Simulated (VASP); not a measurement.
# Pr2SbSe2 (P4/mmm) in VASP: a series of runs

Pr2SbSe2 is run at these levels: PBE; tasks: single point.

Everything below comes from runs of VASP 6.6.1. Logs are shortened: lines on timing, memory, paths and dates and some standing lists are left out, and cuts for length are marked.

### Step 1. The cell of the first run

The structure is tetragonal, space group P4/mmm (No. 123). The conventional cell has a = 4.549 Å, b = 4.549 Å, c = 7.257 Å, α = 90.00°, β = 90.00°, γ = 90.00°. Within 3.0 Å of Pr (site symmetry 4/mmm) lie 4 Se at 2.27 Å. Within 4.3 Å of Pr (site symmetry 4/mmm) lie 4 Sb at 3.22 Å and 8 Se at 4.28 Å. Sb (site symmetry 4/mmm) has 6 Pr at 3.22 to 3.63 Å and 8 Se at 4.28 Å within 4.3 Å. Se (site symmetry mmm) has 2 Pr at 2.27 Å within 3.0 Å.

The cell was built from a structure type or drawn by symmetry, and may not be a known phase.

### Step 2. Single point, PBE

File INCAR:

```
SYSTEM = Pr2SbSe2
ALGO = Normal ; EDIFF = 1E-6
ENCUT = 500 ; GGA = PE
GGA_COMPAT = .False. ; ISIF = 2
ISMEAR = 0 ; LASPH = .True.
LCHARG = .False. ; LMAXMIX = 6
LREAL = .False. ; LWAVE = .False.
NBANDS = 28 ; NELM = 200
PREC = Accurate ; SIGMA = 0.1
```

File KPOINTS:

```
k-points
0
Gamma
  4 4 4
  0 0 0
```

File POSCAR:

```
Pr2SbSe2
1.0
    4.5487502200      0.0000000000      0.0000000000
    0.0000000000      4.5487502200      0.0000000000
    0.0000000000      0.0000000000      7.2574802800
Pr Sb Se
2 1 2
Direct
    0.5000000000      0.5000000000      0.0000000000
    0.0000000000      0.0000000000      0.5000000000
    0.5000000000      0.5000000000      0.5000000000
    0.0000000000      0.5000000000      0.0000000000
    0.5000000000      0.0000000000      0.0000000000
```

Potentials or basis: VASP PAW PBE potentials, release 64 (Pr_3, Sb, Se), 4f in core.

Run with:

```bash
> cat potpaw_PBE.64/Pr_3/POTCAR potpaw_PBE.64/Sb/POTCAR potpaw_PBE.64/Se/POTCAR > POTCAR
> mpirun -np 1 vasp_std > vasp.out
```

OUTCAR:

```text
SYSTEM = Pr2SbSe2
   EDIFF = 1E-6
   ENCUT = 500
   GGA = PE
   ISIF = 2
   ISMEAR = 0
   LASPH = .True.
   LREAL = .False.
   NELM = 200
   PREC = Accurate

 ion  position               nearest neighbor table
   1  0.500  0.500  0.000-   4 2.27   5 2.27   5 2.27   4 2.27   3 3.63   3 3.63
   2  0.000  0.000  0.500-   3 3.22   3 3.22   3 3.22   3 3.22
   3  0.500  0.500  0.500-   2 3.22   2 3.22   2 3.22   2 3.22   1 3.63   1 3.63
   4  0.000  0.500  0.000-   1 2.27   1 2.27
   5  0.500  0.000  0.000-   1 2.27   1 2.27

  LATTYP: Found a simple tetragonal cell.
 ALAT       =     4.5487502200
 C/A-ratio  =     1.5954888550

  Lattice vectors:

 A1 = (   4.5487502200,   0.0000000000,   0.0000000000)
 A2 = (   0.0000000000,   4.5487502200,   0.0000000000)
 A3 = (   0.0000000000,   0.0000000000,   7.2574802800)

Analysis of symmetry for initial positions (statically):
=====================================================================
 Subroutine PRICEL returns:
 Original cell was already a primitive cell.

 Routine SETGRP: Setting up the symmetry group for a
 simple tetragonal supercell.

 Subroutine GETGRP returns: Found 16 space group operations
 (whereof 16 operations were pure point group operations)
 out of a pool of 16 trial point group operations.

The static configuration has the point symmetry D_4h.

Analysis of symmetry for dynamics (positions and initial velocities):
=====================================================================
 Subroutine PRICEL returns:
 Original cell was already a primitive cell.

 Routine SETGRP: Setting up the symmetry group for a
 simple tetragonal supercell.

 Subroutine GETGRP returns: Found 16 space group operations
 (whereof 16 operations were pure point group operations)
 out of a pool of 16 trial point group operations.

The dynamic configuration has the point symmetry D_4h.

 Subroutine INISYM returns: Found 16 space group operations
 (whereof 16 operations are pure point group operations),
 and found     1 'primitive' translations

----------------------------------------------------------------------------------------

                                     Primitive cell

  volume of cell :     150.1655

  direct lattice vectors                    reciprocal lattice vectors
     4.548750220  0.000000000  0.000000000     0.219840605  0.000000000  0.000000000
     0.000000000  4.548750220  0.000000000     0.000000000  0.219840605  0.000000000
     0.000000000  0.000000000  7.257480280     0.000000000  0.000000000  0.137788869

  length of vectors
     4.548750220  4.548750220  7.257480280     0.219840605  0.219840605  0.137788869

  position of ions in fractional coordinates (direct lattice)
     0.500000000  0.500000000  0.000000000
     0.000000000  0.000000000  0.500000000
     0.500000000  0.500000000  0.500000000
     0.000000000  0.500000000  0.000000000
     0.500000000  0.000000000  0.000000000

  ion indices of the primitive-cell ions
   primitive index   ion index
                 1           1
                 2           2
                 3           3
                 4           4
                 5           5

----------------------------------------------------------------------------------------

 KPOINTS: k-points

Automatic generation of k-mesh.
 Grid dimensions read from file:
 generate k-points for:    4    4    4

 Generating k-lattice:

  Cartesian coordinates                     Fractional coordinates (reciprocal lattice)
     0.054960151  0.000000000  0.000000000     0.250000000  0.000000000  0.000000000
     0.000000000  0.054960151  0.000000000     0.000000000  0.250000000  0.000000000
     0.000000000  0.000000000  0.034447217     0.000000000  0.000000000  0.250000000

  Length of vectors
     0.054960151  0.054960151  0.034447217

  Shift w.r.t. Gamma in fractional coordinates (k-lattice)
     0.000000000  0.000000000  0.000000000

 Subroutine IBZKPT returns following result:
 ===========================================

 Found     18 irreducible k-points:

 Following reciprocal coordinates:
            Coordinates               Weight
  0.000000  0.000000  0.000000      1.000000
  0.250000  0.000000  0.000000      4.000000
  0.500000  0.000000  0.000000      2.000000
  0.250000  0.250000  0.000000      4.000000
  0.500000  0.250000  0.000000      4.000000
  0.500000  0.500000  0.000000      1.000000
[... 10 lines left out ...]
  0.500000  0.250000  0.500000      4.000000
  0.500000  0.500000  0.500000      1.000000
   k-points           NKPTS =     18   k-points in BZ     NKDIM =     18   number of bands    NBANDS=     28
   number of dos      NEDOS =    301   number of ions     NIONS =      5
   total plane-waves  NPLWV =  69984
   dimension x,y,z NGX =    36 NGY =   36 NGZ =   54
   dimension x,y,z NGXF=    72 NGYF=   72 NGZF=  108
   ions per type =               2   1   2
   NGX,Y,Z   is equivalent  to a cutoff of  13.16, 13.16, 12.37 a.u.
   NGXF,Y,Z  is equivalent  to a cutoff of  26.31, 26.31, 24.74 a.u.
 SYSTEM =  Pr2SbSe2
   PREC   = accura    normal or accurate (medium, high low for compatibility)
   ISTART =      0    job   : 0-new  1-cont  2-samecut
   ICHARG =      2    charge: 1-file 2-atom 10-const
   ISPIN  =      1    spin polarized calculation?
   LNONCOLLINEAR =      F non collinear calculations
   LSORBIT =      F    spin-orbit coupling
   LASPH  =      T    aspherical Exc in radial PAW
   ENCUT  =  500.0 eV  36.75 Ry    6.06 a.u.   8.29  8.29 13.23*2*pi/ulx,y,z
   NELM   =    200;   NELMIN=  2; NELMDL= -5     # of ELM steps
   EDIFF  = 0.1E-05   stopping-criterion for ELM
   LREAL  =      F    real-space projection
   EDIFFG = 0.1E-04   stopping-criterion for IOM
   NSW    =      0    number of steps for IOM
   IBRION =     -1    ionic relax: 0-MD 1-quasi-New 2-CG
   NFREE  =      0    steps in history (QN), initial steepest desc. (CG)
   ISIF   =      2    stress and relaxation
   ISYM   =      2    0-nonsym 1-usesym 2-fastsym
   POTIM  = 0.5000    time-step for ionic-motion
   TEBEG  =    0.0;   TEEND  =   0.0 temperature during run
   PSTRESS=    0.0 pullay stress
   NELECT =      39.0000    total number of electrons
   NUPDOWN=      -1.0000    fix difference up-down
   EMIN   =  10.00;   EMAX   =-10.00  energy-range for DOS
   EFERMI =   0.00;   METHOD = LEGACY
   ISMEAR =     0;   SIGMA  =   0.10  broadening in eV -4-tet -1-fermi 0-gaus
   EFERMI_NEDOS =   21; number of points for ismear=-14 and -15
   IALGO  =     38    algorithm
   IMIX   =      4    mixing-type and parameters
     AMIX     =   0.40;   BMIX     =  1.00
     AMIX_MAG =   1.60;   BMIX_MAG =  1.00
  volume/ion in A,a.u.               =      30.03       202.67
  Fermi-wavevector in a.u.,A,eV,Ry     =   1.044495  1.973809 14.843544  1.090970
  Thomas-Fermi vector in A             =   2.179250
   LORBIT       =      0    0 simple, 1 ext, 2 COOP (PROOUT), +10 PAW based schemes
   GGA     = PE    functional components
   LHFCALC =     F    Hartree Fock is set to
   AEXX    =    0.0000 exact exchange contribution
   IVDW    =     0    specifies the selected vdW correction
   LEPSILON=     F    determine dielectric tensor
   LRPA    =     F    only Hartree local field effects (RPA)
 non-spin polarized calculation
 Gauss-broadening in eV      SIGMA  =   0.10
  energy-cutoff  :      500.00
  volume of cell :      150.17
 maximum number of plane-waves:      3848
 NGX is ok and might be reduce to    36
   NGX = 17   NGY = 17   NGZ = 27

 number of electron      38.9999996 magnetization

 Free energy of the ion-electron system (eV)
  ---------------------------------------------------
  ext. energy  EPLUGINS =         0.00000000
  ---------------------------------------------------
  free energy    TOTEN  =       -16.73512232 eV

  energy without entropy =      -16.73136109  energy(sigma->0) =      -16.73324171

 E-fermi :   4.3546     XC(G=0):  -9.2424

 val. band max:        4.3087975512   @ k =   0.0000   0.0000   0.0000
 cond. band min:       4.3571097422   @ k =   0.0000   0.0000   0.0000
 fundamental gap:      0.0483121910
 Fermi energy:         4.3546096465

 k-point     1 :       0.0000    0.0000    0.0000
  band No.  band energies     occupation
      1     -33.2968      2.00000
      2     -31.7607      2.00000
      3     -15.4152      2.00000
      4     -15.2381      2.00000
      5     -15.2381      2.00000
      6     -15.0302      2.00000
[... 20 lines left out ...]
     27       6.5089      0.00000
     28       6.5089      0.00000

 k-point     2 :       0.2500    0.0000    0.0000
  band No.  band energies     occupation
      1     -33.2953      2.00000
      2     -31.7555      2.00000
      3     -15.7230      2.00000
      4     -15.4108      2.00000
      5     -15.2206      2.00000
      6     -15.0849      2.00000
[... 20 lines left out ...]
     27       7.2254      0.00000
     28       7.6341      0.00000

 k-point     3 :       0.5000    0.0000    0.0000
  band No.  band energies     occupation
      1     -33.2937      2.00000
      2     -31.7503      2.00000
      3     -16.1057      2.00000
      4     -15.4064      2.00000
      5     -15.2030      2.00000
      6     -15.1378      2.00000
[... 20 lines left out ...]
     27       8.6026      0.00000
     28       8.7410      0.00000

 k-point     4 :       0.2500    0.2500    0.0000
  band No.  band energies     occupation
      1     -33.2936      2.00000
      2     -31.7503      2.00000
      3     -15.7097      2.00000
      4     -15.6998      2.00000
      5     -15.4070      2.00000
      6     -15.0748      2.00000
[... 20 lines left out ...]
     27       7.3609      0.00000
     28       7.7714      0.00000

 k-point     5 :       0.5000    0.2500    0.0000
  band No.  band energies     occupation
      1     -33.2920      2.00000
      2     -31.7451      2.00000
      3     -16.0867      2.00000
      4     -15.6865      2.00000
      5     -15.4032      2.00000
      6     -15.1223      2.00000
[... 20 lines left out ...]
     27       8.0221      0.00000
     28       8.1122      0.00000

 k-point     6 :       0.5000    0.5000    0.0000
  band No.  band energies     occupation
      1     -33.2902      2.00000
      2     -31.7400      2.00000
      3     -16.0675      2.00000
      4     -16.0675      2.00000
      5     -15.4000      2.00000
      6     -15.1077      2.00000
[... 277 lines left out ...]
      5     -15.2030      2.00000
      6     -15.1387      2.00000
[... 20 lines left out ...]
     27       9.2095      0.00000
     28       9.2551      0.00000

 k-point    16 :       0.2500    0.2500    0.5000
  band No.  band energies     occupation
      1     -33.2936      2.00000
      2     -31.7503      2.00000
      3     -15.7131      2.00000
      4     -15.6991      2.00000
      5     -15.4031      2.00000
      6     -15.0755      2.00000
[... 20 lines left out ...]
     27       7.1563      0.00000
     28       8.1049      0.00000

 k-point    17 :       0.5000    0.2500    0.5000
  band No.  band energies     occupation
      1     -33.2920      2.00000
      2     -31.7451      2.00000
      3     -16.0875      2.00000
      4     -15.6856      2.00000
      5     -15.4019      2.00000
      6     -15.1238      2.00000
[... 20 lines left out ...]
     27       8.4035      0.00000
     28       8.6858      0.00000

 k-point    18 :       0.5000    0.5000    0.5000
  band No.  band energies     occupation
      1     -33.2902      2.00000
      2     -31.7400      2.00000
      3     -16.0667      2.00000
      4     -16.0667      2.00000
      5     -15.4003      2.00000
      6     -15.1087      2.00000
[... 20 lines left out ...]
     27       9.4520      0.00000
     28       9.8415      0.00000

------------------------ aborting loop because EDIFF is reached ----------------------------------------

  FORCE on cell =-STRESS in cart. coord.  units (eV):
  Direction    XX          YY          ZZ          XY          YZ          ZX
  --------------------------------------------------------------------------------------
  -------------------------------------------------------------------------------------
  Total       43.9364767     43.9364767     -3.8808070      0.0000000      0.0000000      0.0000000
  in kB      468.7764293    468.7764293    -41.4059340      0.0000000      0.0000000      0.0000000
  external PRESSURE =     298.7156416 kB  Pullay stress =       0.0000000 kB

 VOLUME and BASIS-vectors are now :
 -----------------------------------------------------------------------------
  energy-cutoff  :      500.00
  volume of cell :      150.17
      direct lattice vectors                 reciprocal lattice vectors
     4.548750220  0.000000000  0.000000000     0.219840605  0.000000000  0.000000000
     0.000000000  4.548750220  0.000000000     0.000000000  0.219840605  0.000000000
     0.000000000  0.000000000  7.257480280     0.000000000  0.000000000  0.137788869

 POSITION                                       TOTAL-FORCE (eV/Angst)
 -----------------------------------------------------------------------------------
      2.27438      2.27438      0.00000         0.000000      0.000000      0.000000
      0.00000      0.00000      3.62874         0.000000      0.000000      0.000000
      2.27438      2.27438      3.62874         0.000000      0.000000      0.000000
      0.00000      2.27438      0.00000         0.000000      0.000000      0.000000
      2.27438      0.00000      0.00000         0.000000      0.000000      0.000000
 -----------------------------------------------------------------------------------
    total drift:                                0.000000      0.000000     -0.000000

  FREE ENERGIE OF THE ION-ELECTRON SYSTEM (eV)
  ---------------------------------------------------
  free  energy   TOTEN  =       -16.7351223164 eV

  energy  without entropy=      -16.7313610938  energy(sigma->0) =      -16.73324171
```

Run time: 30 s. Hardware: 1 thread of Intel Xeon 6975P-C (Granite Rapids), shared host; peak memory 0.29 GiB.

What came out:

| Item | Value |
| --- | --- |
| Free energy | -16.7351 eV |
| Pressure | 29.9 GPa |
| Band gap on the k mesh | zero (an odd number of electrons rules out a gap without spin polarisation) |

Stress tensor (GPa, compression positive):
```
46.88  0.00  0.00
 0.00 46.88  0.00
 0.00  0.00 -4.14
```

Caveat: the cell stands under pressure; spin-orbit coupling is left out, which moves the levels of the heavy elements; the 4f electrons are frozen in the core, so they carry no moment and show no levels; the run has no spin polarisation.

### Step 3. Single point, PBE

This run uses another cell than the first one, of 36.31 Å³/atom.

File INCAR:

```
PREC = Accurate
ENCUT = 500
EDIFF = 1E-6
ISMEAR = 0
SIGMA = 0.1
LREAL = False
LASPH = True
NELM = 200
ALGO = Normal
ISIF = 2
LWAVE = False
LCHARG = False
GGA = PE
NBANDS = 28
GGA_COMPAT = False
LMAXMIX = 6
```

File KPOINTS:

```
regular mesh
0
Gamma
  4 4 4
```

Changes to POSCAR since step 2:

```diff
@@ -2,5 +2,5 @@
 1.0
-    4.5487502200      0.0000000000      0.0000000000
-    0.0000000000      4.5487502200      0.0000000000
-    0.0000000000      0.0000000000      7.2574802800
+    5.5266058649      0.0000000000      0.0000000000
+    0.0000000000      5.5266058649      0.0000000000
+    0.0000000000      0.0000000000      5.9447889856
 Pr Sb Se
```

Potentials or basis: VASP PAW PBE potentials, release 64 (Pr_3, Sb, Se), 4f in core.

Run with:

```bash
> cat potpaw_PBE.64/Pr_3/POTCAR potpaw_PBE.64/Sb/POTCAR potpaw_PBE.64/Se/POTCAR > POTCAR
> mpirun -np 1 vasp_std > vasp.out
```

Wall time 39 s (1 thread of Intel Xeon 6975P-C (Granite Rapids), shared host); peak memory 0.31 GiB.

It converged, with:

```yaml
Free_energy: -23.8392 eV
Pressure: 0.0 GPa
Band_gap_on_the_k_mesh: zero (an odd number of electrons rules out a gap without spin polarisation)
```

Levels at points of the mesh, in eV from the Fermi level:
| k point | band 17 | band 18 | band 19 | band 20 | band 21 | band 22 |
| --- | --- | --- | --- | --- | --- | --- |
| (0.00, 0.00, 0.00) | -0.48 | 0.25 | 0.25 | 0.41 | 0.61 | 0.61 |
| (0.50, 0.00, 0.00) | -1.59 | -1.54 | -0.15 | 0.73 | 1.00 | 1.24 |
| (0.50, 0.50, 0.00) | -1.08 | -1.08 | -0.10 | 0.16 | 1.13 | 1.31 |
| (0.00, 0.00, 0.50) | -1.12 | -1.12 | -0.24 | -0.24 | 0.85 | 1.14 |
| (0.50, 0.00, 0.50) | -1.64 | -1.59 | -0.70 | -0.05 | 1.19 | 1.25 |
| (0.50, 0.50, 0.50) | -1.93 | 0.05 | 0.58 | 0.58 | 0.89 | 0.89 |

Caveat: spin-orbit coupling is left out, which moves the levels of the heavy elements; the 4f electrons are frozen in the core, so they carry no moment and show no levels; the run has no spin polarisation.
